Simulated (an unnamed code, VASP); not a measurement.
**Two plane-wave programs on TaO2**

Contents of INCAR:

```
PREC = Accurate
ENCUT = 600
EDIFF = 1E-6
ISMEAR = 0
SIGMA = 0.1
LREAL = False
LASPH = True
NELM = 120
ALGO = Normal
ISIF = 2
LWAVE = False
LCHARG = False
GGA = PS
NBANDS = 32
GGA_COMPAT = False
```

The input KPOINTS:

```
Automatic mesh
0
Gamma
  4 4 4
```

POSCAR

```
TaO2
1.0
    4.9496112674      0.0000000000      0.0000000000
    0.0000000000      4.9496112674      0.0000000000
    0.0000000000      0.0000000000      2.8498583181
Ta O
2 4
Direct
    0.0000000000      0.0000000000      0.5000000000
    0.5000000000      0.5000000000      0.0000000000
    0.7134855303      0.2865144697      0.5000000000
    0.2865144697      0.7134855303      0.5000000000
    0.2134855303      0.2134855303      0.0000000000
    0.7865144697      0.7865144697      0.0000000000
```

Input for the unnamed code:

```yaml
crystal:
  lattice:
    - [4.9496112674, 0.0, 0.0]
    - [0.0, 4.9496112674, 0.0]
    - [0.0, 0.0, 2.8498583181]
  atoms:
    - { symbol: Ta, position: [0.0, 0.0, 0.5] }
    - { symbol: Ta, position: [0.5, 0.5, 0.0] }
    - { symbol: O, position: [0.7134855303, 0.2865144697, 0.5] }
    - { symbol: O, position: [0.2865144697, 0.7134855303, 0.5] }
    - { symbol: O, position: [0.2134855303, 0.2134855303, 0.0] }
    - { symbol: O, position: [0.7865144697, 0.7865144697, 0.0] }
basis:
  ecutwfc: 420
kpoints:
  mp_grid: { grid: [4, 4, 4] }
hamiltonian:
  xc: pbesol
  pseudopotentials: { kind: paw, paw: { folder: soft_1 } }
scf:
  occupations: { method: gaussian, width: 0.1 }
output:
  forces: true
  stress: true
  eigenvalues: true
```

Alike in both runs: task single point; functional PBEsol; k mesh 4 × 4 × 4; occupations gaussian, width 0.1 eV; no spin polarisation.

```csv
,VASP,unnamed code
version,VASP 6.6.1,unnamed code
potentials or method,"VASP PAW PBE potentials, release 64 (Ta_pv, O)","scalar-relativistic, plane waves, PAW"
plane-wave cutoff (eV),600,420
valence electrons in the cell,46,50
```

|  | VASP | unnamed code | unnamed code less VASP |
| --- | --- | --- | --- |
| gap on the k mesh at the Fermi level (eV) | none | none | - |
| pressure (GPa) | 0.4 | -0.4 | -0.83 |
| traceless stress, the component that is largest in VASP (GPa) | 2.28 | 2.22 | -0.060 |
| rms of the force components (eV/Å) | 0.284 | 0.285 | +0.0008 |

VASP's potentials were made for PBE, not for PBEsol, and the unnamed code warns of the same on its side. Atom by atom the forces differ by 0.001 eV/Å (rms over components). A gap of «none» marks a metal or a gap that the smearing closes. VASP's potentials hold 46 valence electrons a cell and the unnamed code's 50, so a difference there can come from the potentials and not from the codes.

The k mesh is coarse, so the values compare programs but aren't converged. Neither program's run includes spin-orbit coupling.

Cost of the runs:

|  | unnamed code | VASP |
| --- | --- | --- |
| wall time | 1 s | not given |
| run on | 3 threads | 1 core |
| processor | Intel Xeon at 2.3 GHz | Intel Xeon 8481C |
| launch command | `dft run input.yaml --threads 3 --pin off --max-ram 6144MiB --backend cpu --events-out ev --progress --plain --runs-dir out` | `mpirun -np 1 vasp_std > vasp.out` |

Each time is that of a single run on a shared host, so it is rough. A run may also have computed things that aren't shown. The unnamed code was a development build. These times show the scale of the cost.
